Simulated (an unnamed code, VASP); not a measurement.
**Two plane-wave programs on SrTiO3**

```xyz
5
Lattice="3.9075 0.0000 0.0000 0.0000 3.9075 0.0000 0.0000 0.0000 3.9075" Properties=species:S:1:pos:R:3 pbc="T T T"
Sr    0.0000    0.0000    0.0000
Ti    1.9538    1.9538    1.9538
O     1.9538    0.0000    1.9538
O     1.9538    1.9538    0.0000
O     0.0000    1.9538    1.9538
```

Alike in both runs: functional r2SCAN; k mesh 6 × 6 × 6; occupations gaussian, width 0.02 eV; no spin polarisation.

The unnamed code relaxed the structure, and its values are those at the end. VASP's run is a single point on that final structure, the one shown.

```csv
,VASP,unnamed code
version,VASP 6.6.1,unnamed code
potentials or method,"VASP PAW PBE potentials, release 64 (Sr_sv, Ti_sv, O)","scalar-relativistic, plane waves, PAW"
plane-wave cutoff (eV),660,500
valence electrons in the cell,40,40
```

```tsv
	VASP	unnamed code	unnamed code less VASP
gap on the k mesh at the Fermi level (eV)	2.27	2.27	-0.008
least direct gap on the mesh (eV)	2.66	2.62	-0.033
pressure (GPa)	0.6	0.0	-0.62
```

VASP's potentials were made for PBE, not for r2SCAN.

How long it took:

|  | unnamed code | VASP |
| --- | --- | --- |
| wall time | 3.6 s | not given |
| run on | 8 threads | 1 core |
| processor | Intel Xeon Platinum 8259CL (Skylake/Cascade Lake) | Intel Xeon 8259CL |
| launch command | `dft run input.yaml --threads 8 --pin off --max-ram 22528MiB --backend cpu --events-out ev --progress --plain --runs-dir out` | `mpirun -np 1 vasp_std > vasp.out` |

Each run was timed once on a shared host, so it is rough. The unnamed code's time covers its whole relaxation, of 4 steps. The unnamed code was a development build.
